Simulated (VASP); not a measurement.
Here is a VASP 6.6.1 calculation.

The input INCAR:

```
  PREC = Accurate
  ENCUT = 520
  EDIFF = 1E-7
  ISMEAR = -1
  SIGMA = 0.05
  LREAL = F
  LASPH = T
  NELM = 80
  ALGO = Normal
  ISIF = 2
  LWAVE = F
  LCHARG = F
  GGA = PE
  IBRION = 2
  NSW = 80
  EDIFFG = -0.02
  KPAR = 4
```

KPOINTS

```
Automatic mesh
0
Gamma
  9 9 2
```

The input POSCAR:

```
InSe
1.0
    4.0417341675      0.0000000000      0.0000000000
   -2.0208670837      3.5002444644      0.0000000000
    0.0000000000      0.0000000000     17.4284434000
In Se
4 4
Direct
    0.3333333333      0.6666666667      0.3303039600
    0.6666666667      0.3333333333      0.8303039600
    0.6666666667      0.3333333333      0.6696960400
    0.3333333333      0.6666666667      0.1696960400
    0.3333333333      0.6666666667      0.5973247600
    0.6666666667      0.3333333333      0.0973247600
    0.6666666667      0.3333333333      0.4026752400
    0.3333333333      0.6666666667      0.9026752400
```

Potentials or basis: VASP PAW PBE potentials, release 64 (In_d, Se).

Launch:

```bash
$ cat potpaw_PBE.64/In_d/POTCAR potpaw_PBE.64/Se/POTCAR > POTCAR
$ mpirun -np 4 vasp_std > vasp.out
```

(1) Predict the energy gained by relaxing.

(2) Estimate the band gap on the k mesh.

Results:

(1) 1.8 meV/atom.

(2) 0.54 eV.

Caveat: spin-orbit coupling is left out, which moves the levels of the heavy elements.

The PBE relaxation behind this (8 atoms in its input) took 3.4 min on 4 MPI ranks of Intel Xeon Platinum 8488C (Sapphire Rapids). The host was shared with other jobs.
